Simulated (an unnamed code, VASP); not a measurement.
## Cs in VASP and in the unnamed code

Contents of INCAR:

```
SYSTEM = Cs
ALGO = Normal
EDIFF = 1E-6
ENCUT = 520
GGA = PE
ISIF = 2
ISMEAR = -1
LASPH = .TRUE.
LCHARG = .FALSE.
LREAL = .FALSE.
LWAVE = .FALSE.
NBANDS = 10
NELM = 80
PREC = Accurate
SIGMA = 0.05
```

Contents of KPOINTS:

```
k-points
0
G
  10 10 10
  0 0 0
```

Contents of POSCAR:

```
Cs
1.0
    0.0000000000      3.8112495585      3.8112495585
    3.8112495585      0.0000000000      3.8112495585
    3.8112495585      3.8112495585      0.0000000000
Cs
1
Direct
    0.0000000000      0.0000000000      0.0000000000
```

Input for the unnamed code:

```yaml
crystal:
  lattice:
    - [0.0, 3.8112495585, 3.8112495585]
    - [3.8112495585, 0.0, 3.8112495585]
    - [3.8112495585, 3.8112495585, 0.0]
  atoms:
    - { symbol: Cs, position: [0.0, 0.0, 0.0] }
kpoints:
  mp_grid: { grid: [10, 10, 10] }
scf:
  occupations: { method: fermi_dirac, width: 0.05 }
hamiltonian:
  xc: pbe
  pseudopotentials: { kind: all_electron, lapw: { basis_error: 0.001 } }
output:
  forces: true
  stress: true
  eigenvalues: true
  populations: true
```

Change from the starting cell: volume scaled by 0.95, LAPW.

Alike in both runs: task single point; functional PBE; k mesh 10 × 10 × 10; occupations fermi-dirac, width 0.05 eV; no spin polarisation.

```csv
,VASP,unnamed code
version,VASP 6.6.1,unnamed code
potentials or method,"VASP PAW PBE potentials, release 64 (Cs_sv), cutoff 520 eV","all-electron LAPW, scalar-relativistic"
```

|  | VASP | unnamed code | unnamed code less VASP |
| --- | --- | --- | --- |
| pressure (GPa) | 0.1 | 0.1 | +0.01 |

The unnamed code ran all-electron here, and VASP with PAW potentials.

Spin-orbit coupling is off throughout.

Time and hardware:

|  | VASP | unnamed code |
| --- | --- | --- |
| wall time | not given | 3.2 s |
| run on | 1 core | 1 thread |
| processor | Intel Xeon 6975P-C (Granite Rapids) | Arm Neoverse V1 |
| launch command | `mpirun -np 1 vasp_std > vasp.out` | `dft run input.yaml --threads 1 --pin off --max-ram 2048MiB --backend cpu --events-out ev --progress --plain --runs-dir out` |

Each run was timed once on a shared host, so it is rough. A time includes anything else that the run computed. The unnamed code was a development build.
